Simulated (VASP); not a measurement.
# SnO (P4/nmm) in VASP: notebook

SnO is run at these levels: PBEsol+D3(BJ); tasks: single point.

Everything below comes from runs of VASP 6.6.1. Logs are shortened: lines on timing, memory, paths and dates and some standing lists are left out, and cuts for length are marked.

## 1. The cell of the first run

It takes space group P4/nmm (No. 129, tetragonal). The conventional cell has a = 3.669 Å, b = 3.669 Å, c = 4.241 Å, α = 90.00°, β = 90.00°, γ = 90.00°. Sn (site symmetry 4mm) has 4 O at 2.17 Å within 2.9 Å. Within 2.9 Å of O (site symmetry -4m2) lie 4 Sn at 2.17 Å and 4 O at 2.59 Å.

## 2. Single point, PBEsol+D3(BJ) (14.27 Å³/atom)

File INCAR:

```
SYSTEM = SnO
PREC     = Accurate       ! precision mode
ENCUT    = 520            ! plane-wave cutoff, eV
EDIFF    = 1E-6           ! SCF threshold, eV
ISMEAR   = 0              ! smearing method
SIGMA    = 0.1            ! smearing width, eV
LREAL    = .FALSE.        ! projectors in reciprocal space
LASPH    = .TRUE.         ! aspherical terms in the spheres
NELM     = 80             ! most SCF steps
ALGO     = Normal         ! electronic algorithm
ISIF     = 2              ! what is computed and relaxed
LWAVE    = .FALSE.        ! write WAVECAR
LCHARG   = .FALSE.        ! write CHGCAR
GGA      = PS             ! functional
IVDW     = 12             ! dispersion correction
NBANDS   = 28             ! bands
```

File KPOINTS:

```
Automatic mesh
0
G
  12 12 10
  0 0 0
```

File POSCAR:

```
SnO
1.0
    3.6691139219      0.0000000000      0.0000000000
    0.0000000000      3.6691139219      0.0000000000
    0.0000000000      0.0000000000      4.2406071398
Sn O
2 2
Direct
    0.5000000000      0.0000000000      0.2741546556
    0.0000000000      0.5000000000      0.7258453444
    0.0000000000      0.0000000000      0.0000000000
    0.5000000000      0.5000000000      0.0000000000
```

Potentials or basis: VASP PAW PBE potentials, release 64 (Sn_d, O).

Launch:

```bash
cat potpaw_PBE.64/Sn_d/POTCAR potpaw_PBE.64/O/POTCAR > POTCAR
mpirun -np 1 vasp_std > vasp.out
```

OUTCAR:

```text
SYSTEM = SnO
   PREC = Accurate
   ENCUT = 520
   EDIFF = 1E-6
   ISMEAR = 0
   LREAL = .FALSE.
   LASPH = .TRUE.
   NELM = 80
   ISIF = 2
   GGA = PS
   IVDW = 12
 IVDW          = 12

 ion  position               nearest neighbor table
   1  0.500  0.000  0.274-   3 2.17   4 2.17   4 2.17   3 2.17   2 3.22   2 3.22   2 3.22   2 3.22
                             2 3.48   2 3.48   2 3.48   2 3.48
   2  0.000  0.500  0.726-   3 2.17   4 2.17   3 2.17   4 2.17   1 3.22   1 3.22   1 3.22   1 3.22
                             1 3.48   1 3.48   1 3.48   1 3.48
   3  0.000  0.000  0.000-   1 2.17   2 2.17   2 2.17   1 2.17
   4  0.500  0.500  0.000-   1 2.17   2 2.17   1 2.17   2 2.17

  LATTYP: Found a simple tetragonal cell.
 ALAT       =     3.6691139219
 C/A-ratio  =     1.1557578287

  Lattice vectors:

 A1 = (   3.6691139219,   0.0000000000,   0.0000000000)
 A2 = (   0.0000000000,   3.6691139219,   0.0000000000)
 A3 = (   0.0000000000,   0.0000000000,   4.2406071398)

Analysis of symmetry for initial positions (statically):
=====================================================================
 Subroutine PRICEL returns:
 Original cell was already a primitive cell.

 Routine SETGRP: Setting up the symmetry group for a
 simple tetragonal supercell.

 Subroutine GETGRP returns: Found 16 space group operations
 (whereof  8 operations were pure point group operations)
 out of a pool of 16 trial point group operations.

The static configuration has the point symmetry D_2d.
 The point group associated with its full space group is D_4h.

Analysis of symmetry for dynamics (positions and initial velocities):
=====================================================================
 Subroutine PRICEL returns:
 Original cell was already a primitive cell.

 Routine SETGRP: Setting up the symmetry group for a
 simple tetragonal supercell.

 Subroutine GETGRP returns: Found 16 space group operations
 (whereof  8 operations were pure point group operations)
 out of a pool of 16 trial point group operations.

The dynamic configuration has the point symmetry D_2d.
 The point group associated with its full space group is D_4h.

 Subroutine INISYM returns: Found 16 space group operations
 (whereof  8 operations are pure point group operations),
 and found     1 'primitive' translations

----------------------------------------------------------------------------------------

                                     Primitive cell

  volume of cell :      57.0887

  direct lattice vectors                    reciprocal lattice vectors
     3.669113922  0.000000000  0.000000000     0.272545367  0.000000000  0.000000000
     0.000000000  3.669113922  0.000000000     0.000000000  0.272545367  0.000000000
     0.000000000  0.000000000  4.240607140     0.000000000  0.000000000  0.235815289

  length of vectors
     3.669113922  3.669113922  4.240607140     0.272545367  0.272545367  0.235815289

  position of ions in fractional coordinates (direct lattice)
     0.500000000  0.000000000  0.274154656
     0.000000000  0.500000000  0.725845344
     0.000000000  0.000000000  0.000000000
     0.500000000  0.500000000  0.000000000

  ion indices of the primitive-cell ions
   primitive index   ion index
                 1           1
                 2           2
                 3           3
                 4           4

----------------------------------------------------------------------------------------

 KPOINTS: Automatic mesh

Automatic generation of k-mesh.
 Grid dimensions read from file:
 generate k-points for:   12   12   10

 Generating k-lattice:

  Cartesian coordinates                     Fractional coordinates (reciprocal lattice)
     0.022712114  0.000000000  0.000000000     0.083333333  0.000000000  0.000000000
     0.000000000  0.022712114  0.000000000     0.000000000  0.083333333  0.000000000
     0.000000000  0.000000000  0.023581529     0.000000000  0.000000000  0.100000000

  Length of vectors
     0.022712114  0.022712114  0.023581529

  Shift w.r.t. Gamma in fractional coordinates (k-lattice)
     0.000000000  0.000000000  0.000000000

 Subroutine IBZKPT returns following result:
 ===========================================

 Found    168 irreducible k-points:

 Following reciprocal coordinates:
            Coordinates               Weight
  0.000000  0.000000  0.000000      1.000000
  0.083333  0.000000  0.000000      4.000000
  0.166667  0.000000  0.000000      4.000000
  0.250000  0.000000  0.000000      4.000000
  0.333333  0.000000  0.000000      4.000000
  0.416667  0.000000  0.000000      4.000000
[... 16 lines left out ...]
  0.333333  0.333333  0.000000      4.000000
  0.416667  0.333333  0.000000      8.000000
 [... further k-points ...]
   k-points           NKPTS =    168   k-points in BZ     NKDIM =    168   number of bands    NBANDS=     28
   number of dos      NEDOS =    301   number of ions     NIONS =      4
   total plane-waves  NPLWV =  25088
   dimension x,y,z NGX =    28 NGY =   28 NGZ =   32
   dimension x,y,z NGXF=    56 NGYF=   56 NGZF=   64
   ions per type =               2   2
   NGX,Y,Z   is equivalent  to a cutoff of  12.69, 12.69, 12.55 a.u.
   NGXF,Y,Z  is equivalent  to a cutoff of  25.37, 25.37, 25.09 a.u.
 SYSTEM =  SnO
   PREC   = accura    normal or accurate (medium, high low for compatibility)
   ISTART =      0    job   : 0-new  1-cont  2-samecut
   ICHARG =      2    charge: 1-file 2-atom 10-const
   ISPIN  =      1    spin polarized calculation?
   LNONCOLLINEAR =      F non collinear calculations
   LSORBIT =      F    spin-orbit coupling
   LASPH  =      T    aspherical Exc in radial PAW
   ENCUT  =  520.0 eV  38.22 Ry    6.18 a.u.   6.82  6.82  7.88*2*pi/ulx,y,z
   NELM   =     80;   NELMIN=  2; NELMDL= -5     # of ELM steps
   EDIFF  = 0.1E-05   stopping-criterion for ELM
   LREAL  =      F    real-space projection
   EDIFFG = 0.1E-04   stopping-criterion for IOM
   NSW    =      0    number of steps for IOM
   IBRION =     -1    ionic relax: 0-MD 1-quasi-New 2-CG
   NFREE  =      0    steps in history (QN), initial steepest desc. (CG)
   ISIF   =      2    stress and relaxation
   ISYM   =      2    0-nonsym 1-usesym 2-fastsym
   POTIM  = 0.5000    time-step for ionic-motion
   TEBEG  =    0.0;   TEEND  =   0.0 temperature during run
   PSTRESS=    0.0 pullay stress
   NELECT =      40.0000    total number of electrons
   NUPDOWN=      -1.0000    fix difference up-down
   EMIN   =  10.00;   EMAX   =-10.00  energy-range for DOS
   EFERMI =   0.00;   METHOD = LEGACY
   ISMEAR =     0;   SIGMA  =   0.10  broadening in eV -4-tet -1-fermi 0-gaus
   EFERMI_NEDOS =   21; number of points for ismear=-14 and -15
   IALGO  =     38    algorithm
   IMIX   =      4    mixing-type and parameters
     AMIX     =   0.40;   BMIX     =  1.00
     AMIX_MAG =   1.60;   BMIX_MAG =  1.00
  volume/ion in A,a.u.               =      14.27        96.31
  Fermi-wavevector in a.u.,A,eV,Ry     =   1.454046  2.747748 28.766097  2.114249
  Thomas-Fermi vector in A             =   2.571242
   LORBIT       =      0    0 simple, 1 ext, 2 COOP (PROOUT), +10 PAW based schemes
   GGA     = PS    functional components
   LHFCALC =     F    Hartree Fock is set to
   AEXX    =    0.0000 exact exchange contribution
   IVDW    =    12    specifies the selected vdW correction
   LEPSILON=     F    determine dielectric tensor
   LRPA    =     F    only Hartree local field effects (RPA)
 non-spin polarized calculation
 Gauss-broadening in eV      SIGMA  =   0.10
  energy-cutoff  :      520.00
  volume of cell :       57.09
 maximum number of plane-waves:      1554
 NGX is ok and might be reduce to    28

 number of electron      39.9999977 magnetization

 Free energy of the ion-electron system (eV)
  ---------------------------------------------------
  ext. energy  EPLUGINS =         0.00000000
  ---------------------------------------------------
  free energy    TOTEN  =       -23.85661000 eV

  energy without entropy =      -23.85434167  energy(sigma->0) =      -23.85547583

 E-fermi :   9.7379     XC(G=0): -11.6658

 val. band max:        9.7137843608   @ k =   0.1667   0.0833   0.0000
 cond. band min:       9.7939523454   @ k =   0.4167   0.3333   0.0000
 fundamental gap:      0.0801679846
 Fermi energy:         9.7378686010

 k-point     1 :       0.0000    0.0000    0.0000
  band No.  band energies     occupation
      1     -12.6713      2.00000
      2     -12.1101      2.00000
      3     -12.1101      2.00000
      4     -12.0466      2.00000
      5     -12.0325      2.00000
      6     -12.0260      2.00000
[... 20 lines left out ...]
     27      16.5740      0.00000
     28      16.5740      0.00000

 k-point     2 :       0.0833    0.0000    0.0000
  band No.  band energies     occupation
      1     -12.6655      2.00000
      2     -12.1105      2.00000
      3     -12.1059      2.00000
      4     -12.0402      2.00000
      5     -12.0316      2.00000
      6     -12.0255      2.00000
[... 20 lines left out ...]
     27      16.5969      0.00000
     28      16.9186      0.00000

 k-point     3 :       0.1667    0.0000    0.0000
  band No.  band energies     occupation
      1     -12.6493      2.00000
      2     -12.1118      2.00000
      3     -12.1097      2.00000
      4     -12.0936      2.00000
      5     -12.0237      2.00000
      6     -12.0227      2.00000
[... 20 lines left out ...]
     27      16.6379      0.00000
     28      18.3959      0.00000

 k-point     4 :       0.2500    0.0000    0.0000
  band No.  band energies     occupation
      1     -12.6248      2.00000
      2     -12.2395      2.00000
      3     -12.1043      2.00000
      4     -12.0744      2.00000
      5     -12.0200      2.00000
      6     -12.0154      2.00000
[... 20 lines left out ...]
     27      16.9202      0.00000
     28      19.9697      0.00000

 k-point     5 :       0.3333    0.0000    0.0000
  band No.  band energies     occupation
      1     -12.5937      2.00000
      2     -12.3486      2.00000
      3     -12.0923      2.00000
      4     -12.0502      2.00000
      5     -12.0207      2.00000
      6     -12.0136      2.00000
[... 20 lines left out ...]
     27      17.3695      0.00000
     28      19.2977      0.00000

 k-point     6 :       0.4167    0.0000    0.0000
  band No.  band energies     occupation
      1     -12.5545      2.00000
      2     -12.4361      2.00000
      3     -12.0747      2.00000
      4     -12.0347      2.00000
      5     -12.0242      2.00000
      6     -12.0056      2.00000
[... 463 lines left out ...]
      5     -12.0076      2.00000
      6     -11.9964      2.00000
[... 20 lines left out ...]
     27      18.6459      0.00000
     28      19.3618      0.00000

 k-point    22 :       0.5000    0.2500    0.0000
  band No.  band energies     occupation
      1     -12.5823      2.00000
      2     -12.5823      2.00000
      3     -12.0339      2.00000
      4     -12.0339      2.00000
      5     -12.0062      2.00000
      6     -12.0062      2.00000
[... 20 lines left out ...]
     27      19.0176      0.00000
     28      19.0176      0.00000

 k-point    23 :       0.3333    0.3333    0.0000
  band No.  band energies     occupation
      1     -12.6274      2.00000
      2     -12.5442      2.00000
      3     -12.0485      2.00000
      4     -12.0345      2.00000
      5     -12.0176      2.00000
      6     -11.9786      2.00000
[... 20 lines left out ...]
     27      18.4873      0.00000
     28      19.5740      0.00000

 k-point    24 :       0.4167    0.3333    0.0000
  band No.  band energies     occupation
      1     -12.6303      2.00000
      2     -12.5903      2.00000
      3     -12.0385      2.00000
      4     -12.0309      2.00000
      5     -12.0140      2.00000
      6     -11.9766      2.00000
[... 20 lines left out ...]
     27      18.7408      0.00000
     28      19.3393      0.00000

 [... further k-points ...]

------------------------ aborting loop because EDIFF is reached ----------------------------------------

 Edisp (eV)   -1.06636

 E8    (eV) :    -0.7064

  FORCE on cell =-STRESS in cart. coord.  units (eV):
  Direction    XX          YY          ZZ          XY          YZ          ZX
  --------------------------------------------------------------------------------------
  -------------------------------------------------------------------------------------
  Total       3.47457     3.47457     3.48544     0.00000    -0.00000     0.00000
  in kB      97.51267    97.51267    97.81777     0.00000    -0.00000     0.00000
  external pressure =       97.61 kB  Pullay stress =        0.00 kB

 VOLUME and BASIS-vectors are now :
 -----------------------------------------------------------------------------
  energy-cutoff  :      520.00
  volume of cell :       57.09
      direct lattice vectors                 reciprocal lattice vectors
     3.669113922  0.000000000  0.000000000     0.272545367  0.000000000  0.000000000
     0.000000000  3.669113922  0.000000000     0.000000000  0.272545367  0.000000000
     0.000000000  0.000000000  4.240607140     0.000000000  0.000000000  0.235815289

 POSITION                                       TOTAL-FORCE (eV/Angst)
 -----------------------------------------------------------------------------------
      1.83456      0.00000      1.16258        -0.000000     -0.000000      0.094614
      0.00000      1.83456      3.07802         0.000000     -0.000000     -0.094614
      0.00000      0.00000      0.00000         0.000000     -0.000000     -0.000000
      1.83456      1.83456      0.00000         0.000000      0.000000     -0.000000
 -----------------------------------------------------------------------------------
    total drift:                                0.000000      0.000000      0.000000

  FREE ENERGIE OF THE ION-ELECTRON SYSTEM (eV)
  ---------------------------------------------------
  free  energy   TOTEN  =       -24.9229734055 eV

  energy  without entropy=      -24.9207050692  energy(sigma->0) =      -24.92183924
```

Wall time 76 s (1 thread of Intel Xeon 6975P-C (Granite Rapids), shared host); peak memory 0.33 GiB.

Results:

```
Free energy                : -24.9230 eV
Pressure                   : 9.8 GPa
Largest force              : 0.095 eV/Å
Band gap on the k mesh     : zero (bands 20 and 21 overlap by 1.28 eV)
Dispersion energy per atom : -0.267 eV
```

Forces on the atoms (eV/Å):
```
Sn   0.000  0.000  0.095
Sn   0.000  0.000 -0.095
O    0.000  0.000  0.000
O    0.000  0.000  0.000
```

Caveat: the cell stands under pressure; the PAW data sets were made with another functional, which shifts forces and pressure a little; spin-orbit coupling is left out, which moves the levels of the heavy elements.

(Continued in part 2 of 2.)

The gap in the log of VASP goes by the Fermi energy; the results here count the filled bands.